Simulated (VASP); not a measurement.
# MgRh (Pm-3m) in VASP: further runs

The runs below take MgRh through single point, with LDA.

Everything below comes from runs of VASP 6.6.1. Logs are shortened: lines on timing, memory, paths and dates and some standing lists are left out, and cuts for length are marked.

**1. The cell of the first run**

It takes space group Pm-3m (No. 221, cubic). The conventional cell has a = 3.099 Å, b = 3.099 Å, c = 3.099 Å, α = 90.00°, β = 90.00°, γ = 90.00°. Mg (site symmetry m-3m) has 8 Rh at 2.68 Å and 6 Mg at 3.10 Å within 3.5 Å. Rh (site symmetry m-3m) has 8 Mg at 2.68 Å and 6 Rh at 3.10 Å within 3.5 Å.

**2. Single point, LDA, collinear spin, zero start**

INCAR

```
ALGO     = Normal         # electronic algorithm
EDIFF    = 1E-6           # SCF threshold, eV
ENCUT    = 600            # plane-wave cutoff, eV
GGA_COMPAT= False        
ISIF     = 2              # what is computed and relaxed
ISMEAR   = -1             # smearing method
ISPIN    = 2              # spin polarisation
LASPH    = True           # aspherical terms in the spheres
LCHARG   = True           # write CHGCAR
LELF     = True           # ELF
LMAXMIX  = 4              # l up to which the mixer works
LORBIT   = 11             # projections on sites
LREAL    = False          # projectors in reciprocal space
LVHAR    = True         
LWAVE    = False          # write WAVECAR
MAGMOM   = 0 0            # initial moments
NBANDS   = 20             # bands
NELM     = 200            # most SCF steps
NUPDOWN  = 0.0            # fixed moment
PREC     = Accurate       # precision mode
SIGMA    = 0.1            # smearing width, eV
```

KPOINTS

```
k-points
0
Gamma
  11 11 11
```

POSCAR

```
MgRh
1.0
    3.0992000000      0.0000000000      0.0000000000
    0.0000000000      3.0992000000      0.0000000000
    0.0000000000      0.0000000000      3.0992000000
Mg Rh
1 1
Direct
    0.0000000000      0.0000000000      0.0000000000
    0.5000000000      0.5000000000      0.5000000000
```

Potentials or basis: VASP PAW LDA potentials, release 64 (Mg, Rh_pv).

Command:

```sh
cat potpaw_LDA.64/Mg/POTCAR potpaw_LDA.64/Rh_pv/POTCAR > POTCAR
mpirun -np 1 vasp_std > vasp.out
```

OUTCAR:

```text
EDIFF = 1E-6
   ENCUT = 600
   ISIF = 2
   ISMEAR = -1
   ISPIN = 2
   LASPH = True
   LORBIT = 11
   LREAL = False
   NELM = 200
   NUPDOWN = 0.0
   PREC = Accurate

 ion  position               nearest neighbor table
   1  0.000  0.000  0.000-   2 2.68   2 2.68   2 2.68   2 2.68   2 2.68   2 2.68   2 2.68   2 2.68

   2  0.500  0.500  0.500-   1 2.68   1 2.68   1 2.68   1 2.68   1 2.68   1 2.68   1 2.68   1 2.68

  LATTYP: Found a simple cubic cell.
 ALAT       =     3.0992000000

  Lattice vectors:

 A1 = (   3.0992000000,   0.0000000000,   0.0000000000)
 A2 = (   0.0000000000,   3.0992000000,   0.0000000000)
 A3 = (   0.0000000000,   0.0000000000,   3.0992000000)

Analysis of symmetry for initial positions (statically):
=====================================================================
 Subroutine PRICEL returns:
 Original cell was already a primitive cell.

 Routine SETGRP: Setting up the symmetry group for a
 simple cubic supercell.

 Subroutine GETGRP returns: Found 48 space group operations
 (whereof 48 operations were pure point group operations)
 out of a pool of 48 trial point group operations.

The static configuration has the point symmetry O_h .

Analysis of symmetry for dynamics (positions and initial velocities):
=====================================================================
 Subroutine PRICEL returns:
 Original cell was already a primitive cell.

 Routine SETGRP: Setting up the symmetry group for a
 simple cubic supercell.

 Subroutine GETGRP returns: Found 48 space group operations
 (whereof 48 operations were pure point group operations)
 out of a pool of 48 trial point group operations.

The dynamic configuration has the point symmetry O_h .

Analysis of structural, dynamic, and magnetic symmetry:
=====================================================================
 Subroutine PRICEL returns:
 Original cell was already a primitive cell.

 Routine SETGRP: Setting up the symmetry group for a
 simple cubic supercell.

 Subroutine GETGRP returns: Found 48 space group operations
 (whereof 48 operations were pure point group operations)
 out of a pool of 48 trial point group operations.

The overall configuration has the point symmetry O_h .

 Subroutine INISYM returns: Found 48 space group operations
 (whereof 48 operations are pure point group operations),
 and found     1 'primitive' translations

[... 117 lines left out ...]
  Thomas-Fermi vector in A             =   2.485085
   LORBIT       =     11    0 simple, 1 ext, 2 COOP (PROOUT), +10 PAW based schemes
   GGA     = CA    functional components
   LHFCALC =     F    Hartree Fock is set to
   AEXX    =    0.0000 exact exchange contribution
   IVDW    =     0    specifies the selected vdW correction
   LEPSILON=     F    determine dielectric tensor
   LRPA    =     F    only Hartree local field effects (RPA)
 spin polarized calculation
  energy-cutoff  :      600.00
  volume of cell :       29.77
 maximum number of plane-waves:      1021
 NGX is ok and might be reduce to    28

 number of electron      17.0000002 magnetization       0.0000000

 number of electron      17.0000002 magnetization      -0.0000000

 Free energy of the ion-electron system (eV)
  ---------------------------------------------------
  ext. energy  EPLUGINS =         0.00000000
  ---------------------------------------------------
  free energy    TOTEN  =       -11.49694989 eV

  energy without entropy =      -11.45171343  energy(sigma->0) =      -11.47433166

 E-fermi :   6.5191     XC(G=0): -11.9859

 val. band max:        6.5058846179   @ k =   0.3636   0.3636   0.1818
 cond. band min:       6.5807396894   @ k =   0.4545   0.3636   0.3636
 fundamental gap:      0.0748550715
 Fermi energy:         6.5191372701

 spin component 1

 k-point     1 :       0.0000    0.0000    0.0000
  band No.  band energies     occupation
      1     -38.4525      1.00000
      2     -38.4525      1.00000
      3     -38.4525      1.00000
      4      -0.4937      1.00000
      5       3.5934      1.00000
      6       3.5934      1.00000
[... 541 lines left out ...]
     19      27.4427      0.00000
     20      28.4879      0.00000

 [... further k-points ...]

 spin component 2

 k-point     1 :       0.0000    0.0000    0.0000
  band No.  band energies     occupation
      1     -38.4526      1.00000
      2     -38.4526      1.00000
      3     -38.4525      1.00000
      4      -0.4937      1.00000
      5       3.5934      1.00000
      6       3.5934      1.00000
[... 541 lines left out ...]
     19      27.4427      0.00000
     20      28.4879      0.00000

 [... further k-points ...]

------------------------ aborting loop because EDIFF is reached ----------------------------------------

  FORCE on cell =-STRESS in cart. coord.  units (eV):
  Direction    XX          YY          ZZ          XY          YZ          ZX
  --------------------------------------------------------------------------------------
  -------------------------------------------------------------------------------------
  Total       -1.2250086     -1.2250086     -1.2250086      0.0000000      0.0000000      0.0000000
  in kB      -65.9327084    -65.9327084    -65.9327084      0.0000000      0.0000000      0.0000000
  external PRESSURE =     -65.9327084 kB  Pullay stress =       0.0000000 kB

 VOLUME and BASIS-vectors are now :
 -----------------------------------------------------------------------------
  energy-cutoff  :      600.00
  volume of cell :       29.77
      direct lattice vectors                 reciprocal lattice vectors
     3.099200000  0.000000000  0.000000000     0.322663913  0.000000000  0.000000000
     0.000000000  3.099200000  0.000000000     0.000000000  0.322663913  0.000000000
     0.000000000  0.000000000  3.099200000     0.000000000  0.000000000  0.322663913

 POSITION                                       TOTAL-FORCE (eV/Angst)
 -----------------------------------------------------------------------------------
      0.00000      0.00000      0.00000         0.000000      0.000000      0.000000
      1.54960      1.54960      1.54960         0.000000      0.000000      0.000000
 -----------------------------------------------------------------------------------
    total drift:                                0.000000      0.000000      0.000000

  FREE ENERGIE OF THE ION-ELECTRON SYSTEM (eV)
  ---------------------------------------------------
  free  energy   TOTEN  =       -11.4969498889 eV

  energy  without entropy=      -11.4517134328  energy(sigma->0) =      -11.47433166

 total charge

# of ion       s       p       d       tot
------------------------------------------
    1        0.224   0.188   0.046   0.457
    2        0.353   6.166   7.335  13.854
--------------------------------------------------
tot          0.577   6.354   7.380  14.311

 magnetization (x)

# of ion       s       p       d       tot
------------------------------------------
    1       -0.000  -0.000   0.000  -0.000
    2        0.000  -0.000   0.000   0.000
--------------------------------------------------
tot         -0.000  -0.000   0.000   0.000
```

stdout:

```text
POSCAR found type information on POSCAR MgRh
 POSCAR found :  2 types and       2 ions
 scaLAPACK will be used
 LDA part: xc-table for (Slater(with rela. corr.)+CA(PZ))
 , standard interpolation
 POSCAR, INCAR and KPOINTS ok, starting setup
 FFT: planning ... GRIDC
 FFT: planning ... GRID_SOFT
 FFT: planning ... GRID
 WAVECAR not read
 entering main loop
```

Run time: 48 s. Hardware: 1 thread of Intel Xeon (Emerald Rapids), shared host; peak memory 0.2 GiB.

What came out:

```yaml
Free_energy: -11.4969 eV
Pressure: -6.6 GPa
Net_moment: 0.00 μB per cell
Valence_electrons_inside_the_program's_atomic_spheres: Mg 0.46; Rh 13.85
```

Caveat: the cell stands under tension; the total moment is fixed, so each spin has its own Fermi level.

**3. Single point, LDA**

INCAR

```
SYSTEM = MgRh
ALGO = Normal
EDIFF = 1E-6
ENCUT = 600
GGA_COMPAT = .False.
ISIF = 2
ISMEAR = -1
LASPH = .True.
LCHARG = .False.
LREAL = .False.
LWAVE = .False.
NBANDS = 16
NELM = 120
PREC = Accurate
SIGMA = 0.1
```

KPOINTS

```
k-points
0
Gamma
  11 11 11
  0 0 0
```

POSCAR is that of step 2.

Potentials or basis: VASP PAW LDA potentials, release 64 (Mg, Rh_pv).

Command:

```sh
cat potpaw_LDA.64/Mg/POTCAR potpaw_LDA.64/Rh_pv/POTCAR > POTCAR
mpirun -np 1 vasp_std > vasp.out
```

OUTCAR:

```text
SYSTEM = MgRh
   EDIFF = 1E-6
   ENCUT = 600
   ISIF = 2
   ISMEAR = -1
   LASPH = .True.
   LREAL = .False.
   NELM = 120
   PREC = Accurate

 ion  position               nearest neighbor table
   1  0.000  0.000  0.000-   2 2.68   2 2.68   2 2.68   2 2.68   2 2.68   2 2.68   2 2.68   2 2.68

   2  0.500  0.500  0.500-   1 2.68   1 2.68   1 2.68   1 2.68   1 2.68   1 2.68   1 2.68   1 2.68

  LATTYP: Found a simple cubic cell.
 ALAT       =     3.0992000000

  Lattice vectors:

 A1 = (   3.0992000000,   0.0000000000,   0.0000000000)
 A2 = (   0.0000000000,   3.0992000000,   0.0000000000)
 A3 = (   0.0000000000,   0.0000000000,   3.0992000000)

Analysis of symmetry for initial positions (statically):
=====================================================================
 Subroutine PRICEL returns:
 Original cell was already a primitive cell.

 Routine SETGRP: Setting up the symmetry group for a
 simple cubic supercell.

 Subroutine GETGRP returns: Found 48 space group operations
 (whereof 48 operations were pure point group operations)
 out of a pool of 48 trial point group operations.

The static configuration has the point symmetry O_h .

Analysis of symmetry for dynamics (positions and initial velocities):
=====================================================================
 Subroutine PRICEL returns:
 Original cell was already a primitive cell.

 Routine SETGRP: Setting up the symmetry group for a
 simple cubic supercell.

 Subroutine GETGRP returns: Found 48 space group operations
 (whereof 48 operations were pure point group operations)
 out of a pool of 48 trial point group operations.

The dynamic configuration has the point symmetry O_h .

 Subroutine INISYM returns: Found 48 space group operations
 (whereof 48 operations are pure point group operations),
 and found     1 'primitive' translations
[... 110 lines left out ...]
   ISMEAR =    -1;   SIGMA  =   0.10  broadening in eV -4-tet -1-fermi 0-gaus
   EFERMI_NEDOS =   21; number of points for ismear=-14 and -15
   IALGO  =     38    algorithm
   IMIX   =      4    mixing-type and parameters
     AMIX     =   0.40;   BMIX     =  1.00
     AMIX_MAG =   1.60;   BMIX_MAG =  1.00
  volume/ion in A,a.u.               =      14.88       100.44
  Fermi-wavevector in a.u.,A,eV,Ry     =   1.358235  2.566692 25.100054  1.844802
  Thomas-Fermi vector in A             =   2.485085
   LORBIT       =      0    0 simple, 1 ext, 2 COOP (PROOUT), +10 PAW based schemes
   GGA     = CA    functional components
   LHFCALC =     F    Hartree Fock is set to
   AEXX    =    0.0000 exact exchange contribution
   IVDW    =     0    specifies the selected vdW correction
   LEPSILON=     F    determine dielectric tensor
   LRPA    =     F    only Hartree local field effects (RPA)
 non-spin polarized calculation
  energy-cutoff  :      600.00
  volume of cell :       29.77
 maximum number of plane-waves:      1021
 NGX is ok and might be reduce to    28

 number of electron      17.0000002 magnetization

 Free energy of the ion-electron system (eV)
  ---------------------------------------------------
  ext. energy  EPLUGINS =         0.00000000
  ---------------------------------------------------
  free energy    TOTEN  =       -11.49694988 eV

  energy without entropy =      -11.45171165  energy(sigma->0) =      -11.47433077

 E-fermi :   6.5192     XC(G=0): -11.9859

 val. band max:        6.5058887766   @ k =   0.3636   0.3636   0.1818
 cond. band min:       6.5807432816   @ k =   0.4545   0.3636   0.3636
 fundamental gap:      0.0748545050
 Fermi energy:         6.5191532583

 k-point     1 :       0.0000    0.0000    0.0000
  band No.  band energies     occupation
      1     -38.4525      2.00000
      2     -38.4525      2.00000
      3     -38.4525      2.00000
      4      -0.4937      2.00000
      5       3.5934      2.00000
      6       3.5934      2.00000
[... 433 lines left out ...]
      3     -38.4549      2.00000
      4       1.0033      2.00000
      5       3.9855      2.00000
      6       4.1241      2.00000
[... 8 lines left out ...]
     15      22.6464      0.00000
     16      23.5514      0.00000

 [... further k-points ...]

------------------------ aborting loop because EDIFF is reached ----------------------------------------

  FORCE on cell =-STRESS in cart. coord.  units (eV):
  Direction    XX          YY          ZZ          XY          YZ          ZX
  --------------------------------------------------------------------------------------
  -------------------------------------------------------------------------------------
  Total       -1.2257595     -1.2257595     -1.2257595      0.0000000      0.0000000      0.0000000
  in kB      -65.9731230    -65.9731230    -65.9731230      0.0000000      0.0000000      0.0000000
  external PRESSURE =     -65.9731230 kB  Pullay stress =       0.0000000 kB

 VOLUME and BASIS-vectors are now :
 -----------------------------------------------------------------------------
  energy-cutoff  :      600.00
  volume of cell :       29.77
      direct lattice vectors                 reciprocal lattice vectors
     3.099200000  0.000000000  0.000000000     0.322663913  0.000000000  0.000000000
     0.000000000  3.099200000  0.000000000     0.000000000  0.322663913  0.000000000
     0.000000000  0.000000000  3.099200000     0.000000000  0.000000000  0.322663913

 POSITION                                       TOTAL-FORCE (eV/Angst)
 -----------------------------------------------------------------------------------
      0.00000      0.00000      0.00000         0.000000      0.000000      0.000000
      1.54960      1.54960      1.54960         0.000000      0.000000      0.000000
 -----------------------------------------------------------------------------------
    total drift:                                0.000000      0.000000      0.000000

  FREE ENERGIE OF THE ION-ELECTRON SYSTEM (eV)
  ---------------------------------------------------
  free  energy   TOTEN  =       -11.4969498797 eV

  energy  without entropy=      -11.4517116530  energy(sigma->0) =      -11.47433077
```

OSZICAR:

```text
N       E                     dE             d eps       ncg     rms          rms(c)
DAV:   1     0.132735324555E+03    0.13274E+03   -0.10637E+04  1888   0.113E+03
DAV:   2    -0.967996899686E+01   -0.14242E+03   -0.13482E+03  1936   0.314E+02
DAV:   3    -0.117756778854E+02   -0.20957E+01   -0.20906E+01  2240   0.411E+01
DAV:   4    -0.117874853219E+02   -0.11807E-01   -0.11807E-01  2032   0.316E+00
DAV:   5    -0.117876558280E+02   -0.17051E-03   -0.17051E-03  2360   0.390E-01    0.564E+00
DAV:   6    -0.115980546676E+02    0.18960E+00   -0.10520E+00  1912   0.116E+01    0.188E+00
DAV:   7    -0.115126681946E+02    0.85386E-01   -0.14923E-01  1952   0.461E+00    0.122E+00
DAV:   8    -0.114971813638E+02    0.15487E-01   -0.94396E-03  2168   0.724E-01    0.877E-02
DAV:   9    -0.114969789764E+02    0.20239E-03   -0.38819E-04  2240   0.178E-01    0.515E-02
DAV:  10    -0.114969499477E+02    0.29029E-04   -0.17520E-05  2192   0.456E-02    0.276E-03
DAV:  11    -0.114969498797E+02    0.67937E-07   -0.37932E-07  1568   0.657E-03
   1 F= -.11496950E+02 E0= -.11474331E+02  d E =-.452382E-01
```

It took 35 s on 1 thread of Intel Xeon 8481C, shared host; peak memory 0.16 GiB.

What came out:

```yaml
Free_energy: -11.4969 eV
Pressure: -6.6 GPa
Band_gap_on_the_k_mesh: zero (an odd number of electrons rules out a gap without spin polarisation)
```

Caveat: the cell stands under tension.

The gap in the log of VASP goes by the Fermi energy; the results here count the filled bands.